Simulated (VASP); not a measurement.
# HfSiO4 (P-4m2) in VASP: notebook

HfSiO4 is run at these levels: HSE06, PBE; tasks: single point.

Everything below comes from runs of VASP 6.6.1. Logs are shortened: lines on timing, memory, paths and dates and some standing lists are left out, and cuts for length are marked.

### Step 1. The cell of the first run

The structure is tetragonal, space group P-4m2 (No. 115). Conventional cell: a = 3.286 Å, b = 3.286 Å, c = 5.700 Å, α = 90.00°, β = 90.00°, γ = 90.00°. Within 2.6 Å of Hf (site symmetry -4m2) lie 4 O at 1.93 Å. Si (site symmetry -4m2) has 8 O at 1.78 to 2.47 Å within 2.5 Å. O (site symmetry 2mm) has 2 Hf at 1.93 Å and 2 Si at 2.47 Å and 5 O at 2.54 to 2.59 Å within 2.6 Å. Within 2.4 Å of O (site symmetry 2mm) lie 2 Si at 1.78 Å.

### Step 2. Single point, HSE06

The input, POSCAR:

```
HfSiO4
1.0
    3.2856928626      0.0000000000      0.0000000000
    0.0000000000      3.2856928626      0.0000000000
    0.0000000000      0.0000000000      5.7004959659
Hf Si O
1 1 4
Direct
    0.5000000000      0.5000000000      0.5000000000
    0.0000000000      0.0000000000      0.0000000000
    0.5000000000      0.0000000000      0.6763713356
    0.0000000000      0.5000000000      0.8779573389
    0.0000000000      0.5000000000      0.3236286644
    0.5000000000      0.0000000000      0.1220426611
```

The input, INCAR.step1:

```
SYSTEM = HfSiO4
PREC = Accurate
ENCUT = 520
EDIFF = 1E-5
ISMEAR = 0
SIGMA = 0.01
LREAL = .FALSE.
LASPH = .TRUE.
NELM = 100
ALGO = Normal
ISIF = 2
LWAVE = .TRUE.
LCHARG = .FALSE.
GGA = PE
NBANDS = 28
KPAR = 4
```

The input, INCAR.step2:

```
SYSTEM = HfSiO4
PREC = Accurate
ENCUT = 520
EDIFF = 1E-6
ISMEAR = 0
SIGMA = 0.01
LREAL = .FALSE.
LASPH = .TRUE.
NELM = 100
ALGO = Normal
ISIF = 2
LWAVE = .FALSE.
LCHARG = .FALSE.
GGA = PE
LHFCALC = .TRUE.
HFSCREEN = 0.2079
PRECFOCK = Fast
ISTART = 1
NBANDS = 28
KPAR = 4
```

The input, KPOINTS:

```
regular mesh
0
G
  4 4 4
  0 0 0
```

Potentials or basis: VASP PAW PBE potentials, release 64 (Hf_pv, Si, O).

Command:

```
> cat potpaw_PBE.64/Hf_pv/POTCAR potpaw_PBE.64/Si/POTCAR potpaw_PBE.64/O/POTCAR > POTCAR
> cp INCAR.step1 INCAR
> mpirun -np 4 vasp_std > vasp.out
> cp INCAR.step2 INCAR
> mpirun -np 4 vasp_std > vasp.out
```

OUTCAR:

```text
SYSTEM = HfSiO4
   PREC = Accurate
   ENCUT = 520
   EDIFF = 1E-6
   ISMEAR = 0
   LREAL = .FALSE.
   LASPH = .TRUE.
   NELM = 100
   ISIF = 2
   GGA = PE
   LHFCALC = .TRUE.
   HFSCREEN = 0.2079
   PRECFOCK = Fast
   ISTART = 1

 ion  position               nearest neighbor table
   1  0.500  0.500  0.500-   3 1.93   5 1.93   3 1.93   5 1.93   4 2.71   6 2.71   4 2.71   6 2.71

   2  0.000  0.000  0.000-   4 1.78   6 1.78   4 1.78   6 1.78   5 2.47   5 2.47   3 2.47   3 2.47

   3  0.500  0.000  0.676-   1 1.93   1 1.93   2 2.47   2 2.47
   4  0.000  0.500  0.878-   2 1.78   2 1.78   1 2.71   1 2.71
   5  0.000  0.500  0.324-   1 1.93   1 1.93   2 2.47   2 2.47
   6  0.500  0.000  0.122-   2 1.78   2 1.78   1 2.71   1 2.71

  LATTYP: Found a simple tetragonal cell.
 ALAT       =     3.2856928626
 C/A-ratio  =     1.7349448668

  Lattice vectors:

 A1 = (   3.2856928626,   0.0000000000,   0.0000000000)
 A2 = (   0.0000000000,   3.2856928626,   0.0000000000)
 A3 = (   0.0000000000,   0.0000000000,   5.7004959659)

Analysis of symmetry for initial positions (statically):
=====================================================================
 Subroutine PRICEL returns:
 Original cell was already a primitive cell.

 Routine SETGRP: Setting up the symmetry group for a
 simple tetragonal supercell.

 Subroutine GETGRP returns: Found  8 space group operations
 (whereof  8 operations were pure point group operations)
 out of a pool of 16 trial point group operations.

The static configuration has the point symmetry D_2d.

Analysis of symmetry for dynamics (positions and initial velocities):
=====================================================================
 Subroutine PRICEL returns:
 Original cell was already a primitive cell.

 Routine SETGRP: Setting up the symmetry group for a
 simple tetragonal supercell.

 Subroutine GETGRP returns: Found  8 space group operations
 (whereof  8 operations were pure point group operations)
 out of a pool of 16 trial point group operations.

The dynamic configuration has the point symmetry D_2d.

 Subroutine INISYM returns: Found  8 space group operations
 (whereof  8 operations are pure point group operations),
 and found     1 'primitive' translations

----------------------------------------------------------------------------------------

                                     Primitive cell

  volume of cell :      61.5413

  direct lattice vectors                    reciprocal lattice vectors
     3.285692863  0.000000000  0.000000000     0.304349810  0.000000000  0.000000000
     0.000000000  3.285692863  0.000000000     0.000000000  0.304349810  0.000000000
     0.000000000  0.000000000  5.700495966     0.000000000  0.000000000  0.175423333

  length of vectors
     3.285692863  3.285692863  5.700495966     0.304349810  0.304349810  0.175423333

  position of ions in fractional coordinates (direct lattice)
     0.500000000  0.500000000  0.500000000
     0.000000000  0.000000000  0.000000000
     0.500000000  0.000000000  0.676371336
     0.000000000  0.500000000  0.877957339
     0.000000000  0.500000000  0.323628664
     0.500000000  0.000000000  0.122042661

  ion indices of the primitive-cell ions
   primitive index   ion index
                 1           1
                 2           2
                 3           3
                 4           4
                 5           5
                 6           6

----------------------------------------------------------------------------------------

 KPOINTS: regular mesh

Automatic generation of k-mesh.
 Grid dimensions read from file:
 generate k-points for:    4    4    4

 Generating k-lattice:

  Cartesian coordinates                     Fractional coordinates (reciprocal lattice)
     0.076087453  0.000000000  0.000000000     0.250000000  0.000000000  0.000000000
     0.000000000  0.076087453  0.000000000     0.000000000  0.250000000  0.000000000
     0.000000000  0.000000000  0.043855833     0.000000000  0.000000000  0.250000000

  Length of vectors
     0.076087453  0.076087453  0.043855833

  Shift w.r.t. Gamma in fractional coordinates (k-lattice)
     0.000000000  0.000000000  0.000000000

 Subroutine IBZKPT returns following result:
 ===========================================

 Found     18 irreducible k-points:

 Following reciprocal coordinates:
            Coordinates               Weight
  0.000000  0.000000  0.000000      1.000000
  0.250000  0.000000  0.000000      4.000000
  0.500000  0.000000  0.000000      2.000000
  0.250000  0.250000  0.000000      4.000000
  0.500000  0.250000  0.000000      4.000000
  0.500000  0.500000  0.000000      1.000000
[... 10 lines left out ...]
  0.500000  0.250000  0.500000      4.000000
  0.500000  0.500000  0.500000      1.000000
   k-points           NKPTS =     18   k-points in BZ     NKDIM =     64   number of bands    NBANDS=     28
   number of dos      NEDOS =    301   number of ions     NIONS =      6
   total plane-waves  NPLWV =  24192
   dimension x,y,z NGX =    24 NGY =   24 NGZ =   42
   dimension x,y,z NGXF=    48 NGYF=   48 NGZF=   84
   ions per type =               1   1   4
   NGX,Y,Z   is equivalent  to a cutoff of  12.14, 12.14, 12.25 a.u.
   NGXF,Y,Z  is equivalent  to a cutoff of  24.29, 24.29, 24.50 a.u.
 SYSTEM =  HfSiO4
   PREC   = accura    normal or accurate (medium, high low for compatibility)
   ISTART =      1    job   : 0-new  1-cont  2-samecut
   ICHARG =      0    charge: 1-file 2-atom 10-const
   ISPIN  =      1    spin polarized calculation?
   LNONCOLLINEAR =      F non collinear calculations
   LSORBIT =      F    spin-orbit coupling
   LASPH  =      T    aspherical Exc in radial PAW
   ENCUT  =  520.0 eV  38.22 Ry    6.18 a.u.   6.11  6.11 10.60*2*pi/ulx,y,z
   NELM   =    100;   NELMIN=  2; NELMDL=  0     # of ELM steps
   EDIFF  = 0.1E-05   stopping-criterion for ELM
   LREAL  =      F    real-space projection
   EDIFFG = 0.1E-04   stopping-criterion for IOM
   NSW    =      0    number of steps for IOM
   IBRION =     -1    ionic relax: 0-MD 1-quasi-New 2-CG
   NFREE  =      0    steps in history (QN), initial steepest desc. (CG)
   ISIF   =      2    stress and relaxation
   ISYM   =      3    0-nonsym 1-usesym 2-fastsym
   POTIM  = 0.5000    time-step for ionic-motion
   TEBEG  =    0.0;   TEEND  =   0.0 temperature during run
   PSTRESS=    0.0 pullay stress
   NELECT =      38.0000    total number of electrons
   NUPDOWN=      -1.0000    fix difference up-down
   EMIN   =  10.00;   EMAX   =-10.00  energy-range for DOS
   EFERMI =   0.00;   METHOD = LEGACY
   ISMEAR =     0;   SIGMA  =   0.01  broadening in eV -4-tet -1-fermi 0-gaus
   EFERMI_NEDOS =   21; number of points for ismear=-14 and -15
   IALGO  =     38    algorithm
   IMIX   =      1    mixing-type and parameters
     AMIX     =   0.40;   BMIX     =  1.00
     AMIX_MAG =   1.60;   BMIX_MAG =  1.00
  volume/ion in A,a.u.               =      10.26        69.22
  Fermi-wavevector in a.u.,A,eV,Ry     =   1.394057  2.634386 26.441490  1.943395
  Thomas-Fermi vector in A             =   2.517643
   LORBIT       =      0    0 simple, 1 ext, 2 COOP (PROOUT), +10 PAW based schemes
   GGA     = PE    functional components
   LHFCALC =     T    Hartree Fock is set to
   PRECFOCK=fast      Normal, Fast or Accurate (Low or Medium for compatibility)
   ENCUT4O =  -1.0   cutoff for four orbital integrals eV
   NKREDX  =     1    reduce k-point grid by
   NKREDY  =     1    reduce k-point grid by
   NKREDZ  =     1    reduce k-point grid by
   AEXX    =    0.2500 exact exchange contribution
   HFSCREEN=    0.2079 screening length (either q_TF or 0.3 A-1)
   HFSCREENC=   0.2079 screening length for correlation (either q_TF or 0.3 A-1)
   ENCUTFOCK=  -1.0 apply spherical cutoff to Coloumb kernel
   IVDW    =     0    specifies the selected vdW correction
   LEPSILON=     F    determine dielectric tensor
   LRPA    =     F    only Hartree local field effects (RPA)
 non-spin polarized calculation
 Gauss-broadening in eV      SIGMA  =   0.01
  energy-cutoff  :      520.00
  volume of cell :       61.54
 maximum number of plane-waves:      1712
  NGX = 14; NGY = 14; NGZ = 24

 number of electron      37.9999993 magnetization

 Free energy of the ion-electron system (eV)
  ---------------------------------------------------
  ext. energy  EPLUGINS =         0.00000000
  ---------------------------------------------------
  free energy    TOTEN  =       -61.94113724 eV

  energy without entropy =      -61.94113724  energy(sigma->0) =      -61.94113724

 E-fermi :   3.2594     XC(G=0):  -9.4386

 val. band max:        3.1455825203   @ k =   0.5000   0.5000   0.5000
 cond. band min:       7.3576908084   @ k =   0.0000   0.0000   0.0000
 fundamental gap:      4.2121082882
 Fermi energy:         3.2593823965

 k-point     1 :       0.0000    0.0000    0.0000
  band No.  band energies     occupation
      1     -27.3073      2.00000
      2     -26.9595      2.00000
      3     -26.9595      2.00000
      4     -17.8828      2.00000
      5     -15.4413      2.00000
      6     -15.1545      2.00000
[... 20 lines left out ...]
     27      15.8048      0.00000
     28      17.5603      0.00000

 k-point     2 :       0.2500    0.0000    0.0000
  band No.  band energies     occupation
      1     -27.4258      2.00000
      2     -27.1687      2.00000
      3     -26.9401      2.00000
      4     -17.3730      2.00000
      5     -15.5012      2.00000
      6     -15.0284      2.00000
[... 20 lines left out ...]
     27      15.2384      0.00000
     28      16.8143      0.00000

 k-point     3 :       0.5000    0.0000    0.0000
  band No.  band energies     occupation
      1     -27.7316      2.00000
      2     -27.1582      2.00000
      3     -26.9206      2.00000
      4     -16.3530      2.00000
      5     -16.1905      2.00000
      6     -14.9735      2.00000
[... 430 lines left out ...]
      3     -27.0394      2.00000
      4     -16.1966      2.00000
      5     -15.9667      2.00000
      6     -14.6902      2.00000
[... 20 lines left out ...]
     27      15.6833      0.00000
     28      16.8640      0.00000

 k-point    18 :       0.5000    0.5000    0.5000
  band No.  band energies     occupation
      1     -27.6760      2.00000
      2     -27.6760      2.00000
      3     -27.0136      2.00000
      4     -15.9288      2.00000
      5     -15.9288      2.00000
      6     -14.2459      2.00000
[... 20 lines left out ...]
     27      15.9673      0.00000
     28      15.9673      0.00000

------------------------ aborting loop because EDIFF is reached ----------------------------------------

  FORCE on cell =-STRESS in cart. coord.  units (eV):
  Direction    XX          YY          ZZ          XY          YZ          ZX
  --------------------------------------------------------------------------------------
  -------------------------------------------------------------------------------------
  Total       -0.8971612     -0.8971612     -1.0635899      0.0000000      0.0000000      0.0000000
  in kB      -23.3568609    -23.3568609    -27.6896965      0.0000000      0.0000000      0.0000000
  external PRESSURE =     -24.8011394 kB  Pullay stress =       0.0000000 kB

 VOLUME and BASIS-vectors are now :
 -----------------------------------------------------------------------------
  energy-cutoff  :      520.00
  volume of cell :       61.54
      direct lattice vectors                 reciprocal lattice vectors
     3.285692863  0.000000000  0.000000000     0.304349810  0.000000000  0.000000000
     0.000000000  3.285692863  0.000000000     0.000000000  0.304349810  0.000000000
     0.000000000  0.000000000  5.700495966     0.000000000  0.000000000  0.175423333

 POSITION                                       TOTAL-FORCE (eV/Angst)
 -----------------------------------------------------------------------------------
      1.64285      1.64285      2.85025         0.000000      0.000000      0.000000
      0.00000      0.00000      0.00000        -0.000000      0.000000      0.000000
      1.64285      0.00000      3.85565        -0.000000     -0.000000     -0.239883
      0.00000      1.64285      5.00479        -0.000000      0.000000      0.008916
      0.00000      1.64285      1.84484        -0.000000     -0.000000      0.239883
      1.64285      0.00000      0.69570        -0.000000      0.000000     -0.008916
 -----------------------------------------------------------------------------------
    total drift:                               -0.000002      0.000000      0.000001

  FREE ENERGIE OF THE ION-ELECTRON SYSTEM (eV)
  ---------------------------------------------------
  free  energy   TOTEN  =       -61.9411372438 eV

  energy  without entropy=      -61.9411372438  energy(sigma->0) =      -61.94113724
```

It took 8.2 min on 4 MPI ranks of AMD EPYC 7R13 (Zen 3), shared host; peak memory 0.27 GiB.

Results:

```yaml
Free_energy: -61.9411 eV
Pressure: -2.5 GPa
Largest_force: 0.240 eV/Å
Band_gap_on_the_k_mesh: 4.21 eV (least direct gap 4.38 eV)
```

Forces in eV/Å, atoms in the order of the input:
```
Hf   0.000  0.000  0.000
Si   0.000  0.000  0.000
O    0.000  0.000 -0.240
O    0.000  0.000  0.009
O    0.000  0.000  0.240
O    0.000  0.000 -0.009
```

Stress tensor (GPa, compression positive):
```
-2.34  0.00  0.00
 0.00 -2.34  0.00
 0.00  0.00 -2.77
```

Levels at points of the mesh, in eV from the valence-band top:
| k point | band 17 | band 18 | band 19 | band 20 | band 21 | band 22 |
| --- | --- | --- | --- | --- | --- | --- |
| (0.00, 0.00, 0.00) | -0.47 | -0.17 | -0.17 | 4.21 | 7.92 | 7.96 |
| (0.50, 0.00, 0.00) | -1.40 | -0.77 | -0.77 | 6.30 | 7.84 | 8.07 |
| (0.50, 0.50, 0.00) | -0.94 | -0.94 | -0.34 | 7.33 | 7.33 | 8.34 |
| (0.00, 0.00, 0.50) | -1.99 | -0.12 | -0.12 | 5.34 | 6.67 | 7.93 |
| (0.50, 0.00, 0.50) | -1.39 | -0.83 | -0.73 | 6.58 | 7.73 | 8.15 |
| (0.50, 0.50, 0.50) | -1.21 | -1.21 | 0.00 | 7.70 | 7.70 | 8.00 |

Caveat: the k points lie up to 0.48 Å⁻¹ apart; the PAW data sets were made with another functional, which shifts forces and pressure a little; spin-orbit coupling is left out, which moves the levels of the heavy elements.

### Step 3. Single point, PBE, non-collinear spin, zero start, spin-orbit coupling

The input, INCAR:

```
SYSTEM = HfSiO4
PREC = Accurate
ENCUT = 520
EDIFF = 1E-6
ISMEAR = 0
SIGMA = 0.01
LREAL = .FALSE.
LASPH = .TRUE.
NELM = 150
ALGO = Normal
ISIF = 2
LWAVE = .FALSE.
LCHARG = .FALSE.
MAGMOM = 0 0 0 0 0 0 0 0 0 0 0 0 0 0 0 0 0 0
LORBIT = 11
LSORBIT = .TRUE.
GGA_COMPAT = .FALSE.
LORBMOM = .TRUE.
LMAXMIX = 4
GGA = PE
NBANDS = 54
```

The input, KPOINTS:

```
Automatic mesh
0
G
  8 8 4
  0 0 0
```

POSCAR is that of step 2.

Potentials or basis: VASP PAW PBE potentials, release 64 (Hf_pv, Si, O).

Command:

```
> cat potpaw_PBE.64/Hf_pv/POTCAR potpaw_PBE.64/Si/POTCAR potpaw_PBE.64/O/POTCAR > POTCAR
> mpirun -np 1 vasp_ncl > vasp.out
```

Run time: 2.3 min. Hardware: 1 thread of Intel Xeon 6975P-C (Granite Rapids), shared host; peak memory 0.43 GiB.

Results (log left out):

- Free energy: -51.4402 eV
- Pressure: 5.5 GPa
- Largest force: 0.256 eV/Å
- Net moment: 0.00 μB per cell
- Valence electrons inside the program's atomic spheres: Hf 9.00; Si 1.31; O 5.15, 5.11 (each value once)

Forces on the atoms (eV/Å):
```
Hf   0.000  0.000  0.000
Si   0.000  0.000  0.000
O    0.000  0.000  0.183
O    0.000  0.000 -0.256
O    0.000  0.000 -0.183
O    0.000  0.000  0.256
```

Stress tensor (GPa, compression positive):
```
6.21 0.00 0.00
0.00 6.21 0.00
0.00 0.00 4.09
```

Moments on the atoms (μB; x, y, z):
```
Hf  0.00 0.00 0.00
Si  0.00 0.00 0.00
O   0.00 0.00 0.00
O   0.00 0.00 0.00
O   0.00 0.00 0.00
O   0.00 0.00 0.00
```

Caveat: the cell stands under pressure.
